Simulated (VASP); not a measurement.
# MnSb (P6_3/mmc) in VASP: further runs

MnSb is run at these levels: LDA+U, PBEsol+U; tasks: relaxation of cell and atoms, single point.

Everything below comes from runs of VASP 6.6.1. Logs are shortened: lines on timing, memory, paths and dates and some standing lists are left out, and cuts for length are marked.

## Step 1: The cell of the first run

The structure is hexagonal, space group P6_3/mmc (No. 194). The conventional cell has a = 4.150 Å, b = 4.150 Å, c = 5.780 Å, α = 90.00°, β = 90.00°, γ = 120.00°. Within 3.8 Å of Sb (site symmetry -6m2) lie 6 Mn at 2.80 Å and 6 Sb at 3.75 Å. Within 3.7 Å of Mn (site symmetry -3m) lie 6 Sb at 2.80 Å and 2 Mn at 2.89 Å.

## Step 2: Relaxation of cell and atoms, LDA+U, collinear spin, ferromagnetic start

The input, INCAR:

```
SYSTEM = MnSb
  PREC = Accurate
  ENCUT = 600
  EDIFF = 1E-7
  ISMEAR = -1
  SIGMA = 0.05
  LREAL = .FALSE.
  LASPH = .TRUE.
  NELM = 150
  ALGO = Normal
  ISIF = 3
  LWAVE = .FALSE.
  LCHARG = .FALSE.
  ISPIN = 2
  MAGMOM = 0 0 4 4
  LORBIT = 11
  LMAXMIX = 4
  LDAU = .TRUE.
  LDAUTYPE = 2
  LDAUL = -1 2
  LDAUU = 0 7
  LDAUJ = 0 0
  LDAUPRINT = 1
  IBRION = 2
  NSW = 60
  EDIFFG = -0.01
```

The input, KPOINTS:

```
regular mesh
0
G
  7 7 5
  0 0 0
```

The input, POSCAR:

```
MnSb
1.0
    4.1500000000      0.0000000000      0.0000000000
   -2.0750000000      3.5940054257      0.0000000000
    0.0000000000      0.0000000000      5.7800000000
Sb Mn
2 2
Direct
    0.6666666667      0.3333333333      0.7500000000
    0.3333333333      0.6666666667      0.2500000000
    0.0000000000      0.0000000000      0.5000000000
    0.0000000000      0.0000000000      0.0000000000
```

Potentials or basis: VASP PAW LDA potentials, release 64 (Sb, Mn_pv).

Command:

```
> cat potpaw_LDA.64/Sb/POTCAR potpaw_LDA.64/Mn_pv/POTCAR > POTCAR
> mpirun -np 1 vasp_std > vasp.out
```

OUTCAR:

```text
SYSTEM = MnSb
   PREC = Accurate
   ENCUT = 600
   EDIFF = 1E-7
   ISMEAR = -1
   LREAL = .FALSE.
   LASPH = .TRUE.
   NELM = 150
   ISIF = 3
   ISPIN = 2
   LORBIT = 11
   IBRION = 2
   NSW = 60
   EDIFFG = -0.01

 ion  position               nearest neighbor table
   1  0.667  0.333  0.750-   3 2.80   4 2.80   3 2.80   4 2.80   3 2.80   4 2.80   2 3.75   2 3.75
                             2 3.75   2 3.75   2 3.75   2 3.75
   2  0.333  0.667  0.250-   3 2.80   4 2.80   3 2.80   4 2.80   3 2.80   4 2.80   1 3.75   1 3.75
                             1 3.75   1 3.75   1 3.75   1 3.75
   3  0.000  0.000  0.500-   1 2.80   2 2.80   2 2.80   1 2.80   1 2.80   2 2.80   4 2.89   4 2.89

   4  0.000  0.000  0.000-   1 2.80   2 2.80   2 2.80   1 2.80   1 2.80   2 2.80   3 2.89   3 2.89

  LATTYP: Found a hexagonal cell.
 ALAT       =     4.1500000000
 C/A-ratio  =     1.3927710843

  Lattice vectors:

 A1 = (   4.1500000000,   0.0000000000,   0.0000000000)
 A2 = (  -2.0750000000,   3.5940054257,   0.0000000000)
 A3 = (   0.0000000000,   0.0000000000,   5.7800000000)

Analysis of symmetry for initial positions (statically):
=====================================================================
 Subroutine PRICEL returns:
 Original cell was already a primitive cell.

 Routine SETGRP: Setting up the symmetry group for a
 hexagonal supercell.

 Subroutine GETGRP returns: Found 24 space group operations
 (whereof 12 operations were pure point group operations)
 out of a pool of 24 trial point group operations.

The static configuration has the point symmetry D_3d.
 The point group associated with its full space group is D_6h.

Analysis of symmetry for dynamics (positions and initial velocities):
=====================================================================
 Subroutine PRICEL returns:
 Original cell was already a primitive cell.

 Routine SETGRP: Setting up the symmetry group for a
 hexagonal supercell.

 Subroutine GETGRP returns: Found 24 space group operations
 (whereof 12 operations were pure point group operations)
 out of a pool of 24 trial point group operations.

The dynamic configuration has the point symmetry D_3d.
 The point group associated with its full space group is D_6h.

Analysis of structural, dynamic, and magnetic symmetry:
=====================================================================
 Subroutine PRICEL returns:
 Original cell was already a primitive cell.

 Routine SETGRP: Setting up the symmetry group for a
 hexagonal supercell.

 Subroutine GETGRP returns: Found 24 space group operations
 (whereof 12 operations were pure point group operations)
 out of a pool of 24 trial point group operations.

The overall configuration has the point symmetry D_3d.
 The point group associated with its full space group is D_6h.

 Subroutine INISYM returns: Found 24 space group operations
 (whereof 12 operations are pure point group operations),
 and found     1 'primitive' translations

----------------------------------------------------------------------------------------

                                     Primitive cell

  volume of cell :      86.2094

  direct lattice vectors                    reciprocal lattice vectors
     4.150000000  0.000000000  0.000000000     0.240963855  0.139120547  0.000000000
    -2.075000000  3.594005426  0.000000000     0.000000000  0.278241094  0.000000000
     0.000000000  0.000000000  5.780000000     0.000000000  0.000000000  0.173010381

  length of vectors
     4.150000000  4.150000000  5.780000000     0.278241094  0.278241094  0.173010381

  position of ions in fractional coordinates (direct lattice)
     0.666666667  0.333333333  0.750000000
     0.333333333  0.666666667  0.250000000
     0.000000000  0.000000000  0.500000000
     0.000000000  0.000000000  0.000000000

  ion indices of the primitive-cell ions
   primitive index   ion index
                 1           1
[... 135 lines left out ...]
  Total        2.3890588      2.3890588      3.7875041     -0.0000000     -0.0000000      0.0000000
  in kB       44.3999790     44.3999790     70.3896869     -0.0000000     -0.0000000      0.0000000
  external PRESSURE =      53.0632150 kB  Pullay stress =       0.0000000 kB
[... 171 lines left out ...]
  FREE ENERGIE OF THE ION-ELECTRON SYSTEM (eV)
  ---------------------------------------------------
  free  energy   TOTEN  =       -22.2465207586 eV

  energy  without entropy=      -22.2361533658  energy(sigma->0) =      -22.24133706

atom =   3  type =  2  l = 2

 onsite density matrix

spin component  1

  0.9306  0.0000  0.0000 -0.0051 -0.0000
  0.0000  0.9284  0.0000 -0.0000 -0.0051
  0.0000  0.0000  0.9321 -0.0000 -0.0000
 -0.0051 -0.0000 -0.0000  0.9284 -0.0000
 -0.0000 -0.0051 -0.0000 -0.0000  0.9306

spin component  2

  0.0463 -0.0000 -0.0000  0.0404 -0.0000
 -0.0000  0.0713 -0.0000  0.0000  0.0404
 -0.0000 -0.0000  0.0282  0.0000 -0.0000
  0.0404  0.0000  0.0000  0.0713 -0.0000
 -0.0000  0.0404 -0.0000 -0.0000  0.0463

 occupancies and eigenvectors

  o =  0.0165  v =  0.0000  0.0000  0.0000  0.0000  0.0000  0.0000 -0.5933  0.0000 -0.0000  0.8050      0.0000  0.0000  0.0000  0.0000  0.0000  0.0000  0.0000  0.0000  0.0000  0.0000
  o =  0.0165  v =  0.0000  0.0000  0.0000  0.0000  0.0000  0.8050  0.0000  0.0000 -0.5933 -0.0000      0.0000  0.0000  0.0000  0.0000  0.0000  0.0000  0.0000  0.0000  0.0000  0.0000
  o =  0.0282  v =  0.0000  0.0000  0.0000  0.0000  0.0000 -0.0000  0.0000  1.0000  0.0000 -0.0000      0.0000  0.0000  0.0000  0.0000  0.0000  0.0000  0.0000  0.0000  0.0000  0.0000
  o =  0.1011  v =  0.0000  0.0000  0.0000  0.0000  0.0000  0.0000  0.8050 -0.0000  0.0000  0.5933      0.0000  0.0000  0.0000  0.0000  0.0000  0.0000  0.0000  0.0000  0.0000  0.0000
  o =  0.1011  v =  0.0000  0.0000  0.0000  0.0000  0.0000  0.5933 -0.0000 -0.0000  0.8050 -0.0000      0.0000  0.0000  0.0000  0.0000  0.0000  0.0000  0.0000  0.0000  0.0000  0.0000
  o =  0.9243  v = -0.0001 -0.7795 -0.0000 -0.0001 -0.6264  0.0000  0.0000  0.0000  0.0000  0.0000      0.0000  0.0000  0.0000  0.0000  0.0000  0.0000  0.0000  0.0000  0.0000  0.0000
  o =  0.9243  v =  0.6264 -0.0001 -0.0000  0.7795 -0.0001  0.0000  0.0000  0.0000  0.0000  0.0000      0.0000  0.0000  0.0000  0.0000  0.0000  0.0000  0.0000  0.0000  0.0000  0.0000
  o =  0.9321  v = -0.0000 -0.0000  1.0000  0.0000  0.0000  0.0000  0.0000  0.0000  0.0000  0.0000      0.0000  0.0000  0.0000  0.0000  0.0000  0.0000  0.0000  0.0000  0.0000  0.0000
  o =  0.9347  v = -0.0001  0.6264  0.0000  0.0001 -0.7795  0.0000  0.0000  0.0000  0.0000  0.0000      0.0000  0.0000  0.0000  0.0000  0.0000  0.0000  0.0000  0.0000  0.0000  0.0000
  o =  0.9347  v =  0.7795  0.0001  0.0000 -0.6264 -0.0001  0.0000  0.0000  0.0000  0.0000  0.0000      0.0000  0.0000  0.0000  0.0000  0.0000  0.0000  0.0000  0.0000  0.0000  0.0000

atom =   4  type =  2  l = 2

 onsite density matrix

spin component  1

  0.9306  0.0000  0.0000  0.0051 -0.0000
  0.0000  0.9284 -0.0000 -0.0000  0.0051
  0.0000 -0.0000  0.9321 -0.0000 -0.0000
  0.0051 -0.0000 -0.0000  0.9284  0.0000
 -0.0000  0.0051 -0.0000  0.0000  0.9306

spin component  2

  0.0463 -0.0000 -0.0000 -0.0404 -0.0000
 -0.0000  0.0713  0.0000  0.0000 -0.0404
 -0.0000  0.0000  0.0282 -0.0000 -0.0000
 -0.0404  0.0000 -0.0000  0.0713 -0.0000
 -0.0000 -0.0404 -0.0000 -0.0000  0.0463

 occupancies and eigenvectors

  o =  0.0165  v =  0.0000  0.0000  0.0000  0.0000  0.0000 -0.0003 -0.5933 -0.0000 -0.0002 -0.8050      0.0000  0.0000  0.0000  0.0000  0.0000  0.0000  0.0000  0.0000  0.0000  0.0000
  o =  0.0165  v =  0.0000  0.0000  0.0000  0.0000  0.0000 -0.8050  0.0002  0.0000 -0.5933  0.0003      0.0000  0.0000  0.0000  0.0000  0.0000  0.0000  0.0000  0.0000  0.0000  0.0000
  o =  0.0282  v =  0.0000  0.0000  0.0000  0.0000  0.0000 -0.0000 -0.0000  1.0000 -0.0000 -0.0000      0.0000  0.0000  0.0000  0.0000  0.0000  0.0000  0.0000  0.0000  0.0000  0.0000
  o =  0.1011  v =  0.0000  0.0000  0.0000  0.0000  0.0000  0.0001  0.8050  0.0000 -0.0001 -0.5933      0.0000  0.0000  0.0000  0.0000  0.0000  0.0000  0.0000  0.0000  0.0000  0.0000
  o =  0.1011  v =  0.0000  0.0000  0.0000  0.0000  0.0000 -0.5933  0.0001  0.0000  0.8050 -0.0001      0.0000  0.0000  0.0000  0.0000  0.0000  0.0000  0.0000  0.0000  0.0000  0.0000
  o =  0.9243  v = -0.0001  0.7795 -0.0000  0.0001 -0.6264  0.0000  0.0000  0.0000  0.0000  0.0000      0.0000  0.0000  0.0000  0.0000  0.0000  0.0000  0.0000  0.0000  0.0000  0.0000
  o =  0.9243  v =  0.6264  0.0001 -0.0000 -0.7795 -0.0001  0.0000  0.0000  0.0000  0.0000  0.0000      0.0000  0.0000  0.0000  0.0000  0.0000  0.0000  0.0000  0.0000  0.0000  0.0000
  o =  0.9321  v = -0.0000  0.0000  1.0000 -0.0000  0.0000  0.0000  0.0000  0.0000  0.0000  0.0000      0.0000  0.0000  0.0000  0.0000  0.0000  0.0000  0.0000  0.0000  0.0000  0.0000
  o =  0.9347  v = -0.0001 -0.6264  0.0000 -0.0001 -0.7795  0.0000  0.0000  0.0000  0.0000  0.0000      0.0000  0.0000  0.0000  0.0000  0.0000  0.0000  0.0000  0.0000  0.0000  0.0000
  o =  0.9347  v =  0.7795 -0.0001  0.0000  0.6264 -0.0001  0.0000  0.0000  0.0000  0.0000  0.0000      0.0000  0.0000  0.0000  0.0000  0.0000  0.0000  0.0000  0.0000  0.0000  0.0000

--------------------------------------- Ionic step        6  -------------------------------------------

 number of electron      36.0000013 magnetization       8.3640603

 Free energy of the ion-electron system (eV)
  ---------------------------------------------------
  ext. energy  EPLUGINS =         0.00000000
  ---------------------------------------------------
  free energy    TOTEN  =       -22.24889873 eV

  energy without entropy =      -22.23736575  energy(sigma->0) =      -22.24313224

 E-fermi :   6.8272     XC(G=0): -10.4821

 val. band max:        6.7438343727   @ k =   0.1429   0.1429   0.2000
 cond. band min:       6.8385558810   @ k =   0.1429   0.1429   0.2000
 fundamental gap:      0.0947215083
 Fermi energy:         6.8271730929

 spin component 1

 k-point     1 :       0.0000    0.0000    0.0000
  band No.  band energies     occupation
      1     -43.6036      1.00000
      2     -43.5905      1.00000
      3     -43.5905      1.00000
      4     -43.5864      1.00000
      5     -43.5864      1.00000
      6     -43.5578      1.00000
[... 685 lines left out ...]
     25      10.8592      0.00000
     26      11.5186      0.00000
 Fermi energy:         6.8271730929

 spin component 2

 k-point     1 :       0.0000    0.0000    0.0000
  band No.  band energies     occupation
      1     -39.2790      1.00000
      2     -39.2543      1.00000
      3     -39.2543      1.00000
      4     -39.2490      1.00000
      5     -39.2490      1.00000
      6     -39.2221      1.00000
[... 716 lines left out ...]
  FREE ENERGIE OF THE ION-ELECTRON SYSTEM (eV)
  ---------------------------------------------------
  free  energy   TOTEN  =       -22.2488987270 eV

  energy  without entropy=      -22.2373657525  energy(sigma->0) =      -22.24313224

 reached required accuracy - stopping structural energy minimisation

 total charge

# of ion       s       p       d       tot
------------------------------------------
    1        1.167   1.317   0.027   2.511
    2        1.167   1.317   0.027   2.511
    3        0.288   6.213   4.895  11.396
    4        0.288   6.213   4.895  11.396
--------------------------------------------------
tot          2.910  15.061   9.844  27.815

 magnetization (x)

# of ion       s       p       d       tot
------------------------------------------
    1        0.010  -0.238   0.003  -0.225
    2        0.010  -0.238   0.003  -0.225
    3        0.038   0.022   4.377   4.437
    4        0.038   0.022   4.377   4.437
--------------------------------------------------
tot          0.098  -0.433   8.759   8.424
```

It took 5.8 min on 1 thread of Intel Xeon 6975P-C (Granite Rapids), shared host; peak memory 0.28 GiB.

What came out:

| Property | Result |
| --- | --- |
| Free energy | -22.2489 eV |
| Relaxed volume | 23.25 Å³/atom |
| Relaxed cell | a = 4.203 Å, b = 4.203 Å, c = 6.078 Å, α = 90.00°, β = 90.00°, γ = 120.00° |
| Space group after relaxing (to 0.1 Å) | P6_3/mmc (No. 194) |
| Energy gained by relaxing | 30.0 meV/atom |
| Ionic steps | 6 |
| Pressure after relaxing | 0.0 GPa |
| Net moment | 8.36 μB per cell |
| Site moments | Sb -0.23; Mn +4.44 μB |
| Valence electrons inside the program's atomic spheres | Sb 2.51; Mn 11.40 |

The path:
| step | energy change (eV) | largest force (eV/Å) | pressure (GPa) | volume (Å³) |
| --- | --- | --- | --- | --- |
| 1 | 0.0000 | 0.0000 | 5.31 | 86.21 |
| 2 | -0.1040 | 0.0000 | -1.48 | 95.42 |
| 3 | -0.1137 | 0.0000 | -0.13 | 93.17 |
| 4 | -0.1137 | 0.0000 | -0.22 | 93.31 |
| 5 | -0.1178 | 0.0000 | -0.16 | 93.19 |
| 6 | -0.1202 | 0.0000 | -0.05 | 92.98 |

Final structure:
```
CELL_PARAMETERS angstrom
4.20285 0.00000 0.00000
-2.10142 3.63977 0.00000
0.00000 0.00000 6.07830
ATOMIC_POSITIONS crystal
Sb 0.66667 0.33333 0.75000
Sb 0.33333 0.66667 0.25000
Mn 0.00000 0.00000 0.50000
Mn 0.00000 0.00000 0.00000
```

Eigenvalues of the final occupation matrices:
```csv
site,spin,trace,eigenvalues
site 3 d,1,4.65,0.92 0.92 0.93 0.93 0.93
site 3 d,2,0.26,0.02 0.02 0.03 0.10 0.10
site 4 d,1,4.65,0.92 0.92 0.93 0.93 0.93
site 4 d,2,0.26,0.02 0.02 0.03 0.10 0.10
```

Caveat: spin-orbit coupling is left out, which moves the levels of the heavy elements; the run started ferromagnetic, and an antiferromagnetic order may lie lower in energy; the U is typed as a test and isn't derived for this compound.

## Step 3: Single point, PBEsol+U, collinear spin, ferromagnetic start

The input, INCAR:

```
SYSTEM = MnSb
ALGO = Normal
EDIFF = 1E-6
ENCUT = 680
GGA = PS
GGA_COMPAT = .FALSE.
ISIF = 2
ISMEAR = -1
ISPIN = 2
LASPH = .TRUE.
LCHARG = .FALSE.
LDAU = .TRUE.
LDAUJ = 0 0
LDAUL = -1 2
LDAUPRINT = 1
LDAUTYPE = 2
LDAUU = 0 4
LMAXMIX = 4
LORBIT = 11
LREAL = .FALSE.
LWAVE = .FALSE.
MAGMOM = 0 0 4 4
NBANDS = 42
NELM = 200
PREC = Accurate
SIGMA = 0.05
```

The input, KPOINTS:

```
k-points
0
G
  7 7 5
  0 0 0
```

POSCAR is that of step 2.

Potentials or basis: VASP PAW PBE potentials, release 64 (Sb_d_GW, Mn_sv).

Command:

```
> cat potpaw_PBE.64/Sb_d_GW/POTCAR potpaw_PBE.64/Mn_sv/POTCAR > POTCAR
> mpirun -np 1 vasp_std > vasp.out
```

It took 5.7 min on 1 thread of Intel Xeon Platinum 8259CL at 2.50GHz (Skylake/Cascade Lake), shared host; peak memory 0.41 GiB.

Results (log left out):

- Free energy: -23.9125 eV
- Pressure: 3.0 GPa
- Band gap on the k mesh: zero (filled and empty bands overlap)
- Net moment: 7.96 μB per cell
- Site moments: Sb -0.21; Mn +4.03 μB
- Valence electrons inside the program's atomic spheres: Sb 12.84; Mn 12.89

Stress tensor (GPa, compression positive):
```
2.18 0.00 0.00
0.00 2.18 0.00
0.00 0.00 4.59
```

Levels at points of the mesh, in eV from the Fermi level:
Spin up:
| k point | band 32 | band 33 | band 34 | band 35 | band 36 | band 37 |
| --- | --- | --- | --- | --- | --- | --- |
| (0.00, 0.00, 0.00) | 0.31 | 0.31 | 1.54 | 1.54 | 2.59 | 2.69 |
Spin down:
```tsv
k point	band 22	band 23	band 24	band 25	band 26	band 27	band 28	band 29	band 30	band 31
(0.00, 0.00, 0.00)	-2.12	-2.12	0.04	0.36	0.36	0.98	0.98	1.46	1.46	2.35
```

Eigenvalues of the final occupation matrices:
```
    site  spin  trace               eigenvalues
site 3 d     1   4.36  0.85 0.85 0.88 0.89 0.89
site 3 d     2   0.35  0.02 0.02 0.06 0.12 0.12
site 4 d     1   4.36  0.85 0.85 0.88 0.89 0.89
site 4 d     2   0.35  0.02 0.02 0.06 0.12 0.12
```

Caveat: the PAW data sets were made with another functional, which shifts forces and pressure a little; spin-orbit coupling is left out, which moves the levels of the heavy elements; the run started ferromagnetic, and an antiferromagnetic order may lie lower in energy; the U is typed as a test and isn't derived for this compound.

The gap in the log of VASP goes by the Fermi energy; the results here count the filled bands.